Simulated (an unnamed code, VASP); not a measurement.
# Cd: VASP beside the unnamed code

```xyz
2
Lattice="2.9878 0.0000 0.0000 -1.4939 2.5875 0.0000 0.0000 0.0000 5.9442" Properties=species:S:1:pos:R:3 pbc="T T T"
Cd    0.0000    1.7250    1.4861
Cd    1.4939    0.8625    4.4582
```

Change from the starting cell: volume scaled by 1.03, PAW files.

Alike in both runs: task electric field gradients; functional PBEsol; k mesh 14 × 14 × 6; occupations fermi-dirac, width 0.03 eV; no spin polarisation.

|  | VASP | unnamed code |
| --- | --- | --- |
| version | VASP 6.6.1 | unnamed code |
| potentials or method | VASP PAW PBE potentials, release 64 (Cd) | PAW with the unnamed code's default frozen-core files, scalar-relativistic |
| plane-wave cutoff (eV) | 520 | 420 |
| valence electrons in the cell | 24 | 40 |

```tsv
	VASP	unnamed code	unnamed code less VASP
pressure (GPa)	-3.2	-3.5	-0.28
traceless stress, the component that is largest in VASP (GPa)	0.37	0.51	+0.140
size of Vzz on the site where it differs most (V/Å²)	96.4	88.9	-7.47
```

VASP's potentials were made for PBE, not for PBEsol. VASP's potentials hold 24 valence electrons a cell and the unnamed code's 40, so a difference there can come from the potentials and not from the codes.

Time and hardware:

|  | VASP | unnamed code |
| --- | --- | --- |
| wall time | not given | 7.3 s |
| run on | 1 core | 1 thread |
| processor | Intel Xeon 6975P-C (Granite Rapids) | Arm Neoverse V1 |
| launch command | `mpirun -np 1 vasp_std > vasp.out` | `dft run input.yaml --threads 1 --pin off --max-ram 2048MiB --backend cpu --events-out ev --progress --plain --runs-dir out` |

Each run was timed once on a shared host, so it is rough. A run may also have computed things that aren't shown. The unnamed code was a development build.
